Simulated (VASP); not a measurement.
A run of VASP 6.6.1 is set up as follows.

INCAR

```
SYSTEM = Si
ALGO = Normal ; EDIFF = 1E-6
ENCUT = 400 ; GGA = PE
GGA_COMPAT = .FALSE. ; ISIF = 2
ISMEAR = 0 ; LASPH = .TRUE.
LCHARG = .FALSE. ; LREAL = .FALSE.
LWAVE = .FALSE. ; NBANDS = 48
NELM = 120 ; PREC = Accurate
SIGMA = 0.05
```

The input KPOINTS:

```
k-points
0
G
  2 2 2
  0 0 0
```

File POSCAR:

```
Si
1.0
    0.0000000000      5.4300000000      5.4300000000
    5.4300000000      0.0000000000      5.4300000000
    5.4300000000      5.4300000000      0.0000000000
Si
17
Direct
    0.0755858529     -0.0245581041     -0.0251818095
    0.1294817674      0.1319320109      0.1316024284
   -0.0097767078      0.0049645717      0.5027567153
    0.1296185947      0.1319801980      0.6075908337
   -0.0096696881      0.5031627210      0.0044983258
    0.1296787973      0.6081766863      0.1313764249
   -0.0096981474      0.5032029401      0.5026861865
    0.1007890641      0.6336163115      0.6331524228
    0.5037211916      0.0186747715      0.0177979625
    0.6944768076      0.1024460225      0.1019325781
    0.5039321037      0.0183508491      0.4606039109
    0.6179471435      0.1352054276      0.6237048257
    0.5040658384      0.4611778409      0.0179589065
    0.6180325912      0.6245555451      0.1344825500
    0.4733441571      0.5096752399      0.5089401594
    0.6179576147      0.6243979083      0.6240680888
    0.4898554190      0.8375094600      0.8368149905
```

Potentials or basis: VASP PAW PBE potentials, release 64 (Si).

The run is started by

```console
$ cat potpaw_PBE.64/Si/POTCAR > POTCAR
$ mpirun -np 1 vasp_std > vasp.out
```

Q: What does it give for the pressure?

A: 4.4 GPa.

Q: What does it give for the band gap on the k mesh?

A: Zero (bands 34 and 35 overlap by 0.07 eV).

Q: Predict the largest force.

A: 0.020 eV/Å.

Stress tensor (GPa, compression positive):
```
 4.35  0.49  0.49
 0.49  4.35 -0.49
 0.49 -0.49  4.35
```

Caveat: the k points lie up to 0.50 Å⁻¹ apart.

Run time: the PBE single point behind this (17 atoms in its input) took 1.9 min (wall time) on one MPI rank of Intel Xeon 8481C. The host was shared with other jobs.
